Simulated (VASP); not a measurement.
Input of a VASP 6.6.1 run:

Contents of INCAR:

```
SYSTEM = Zn3GeO
PREC = Accurate
ENCUT = 520
EDIFF = 1E-6
ISMEAR = 0
SIGMA = 0.1
LREAL = .False.
LASPH = .True.
NELM = 60
ALGO = Normal
ISIF = 2
LWAVE = .False.
LCHARG = .False.
GGA = PE
NBANDS = 36
```

Contents of KPOINTS:

```
regular mesh
0
Gamma
  4 4 4
  0 0 0
```

File POSCAR:

```
Zn3GeO
1.0
    4.2812873200      0.0000000000      0.0000000000
    0.0000000000      4.2812873200      0.0000000000
    0.0000000000      0.0000000000      4.2812873200
Zn Ge O
3 1 1
Direct
    0.5000000000      0.5000000000      0.0000000000
    0.5000000000      0.0000000000      0.5000000000
    0.0000000000      0.5000000000      0.5000000000
    0.0000000000      0.0000000000      0.0000000000
    0.5000000000      0.5000000000      0.5000000000
```

Potentials or basis: VASP PAW PBE potentials, release 64 (Zn, Ge_d, O).

Command:

```bash
$ cat potpaw_PBE.64/Zn/POTCAR potpaw_PBE.64/Ge_d/POTCAR potpaw_PBE.64/O/POTCAR > POTCAR
$ mpirun -np 1 vasp_std > vasp.out
```

(1) Estimate the band gap on the k mesh.

(2) Predict the pressure.

Results:

(1) zero (bands 28 and 29 overlap by 0.71 eV).

(2) -2.3 GPa.

Caveat: the k points lie up to 0.37 Å⁻¹ apart, too coarse for converged energies and pressures of a metal.

Cost: the PBE single point behind this (5 atoms in its input) took 21 s of wall time on one MPI rank of Intel Xeon 8259CL. The host was shared, so the time is rough.
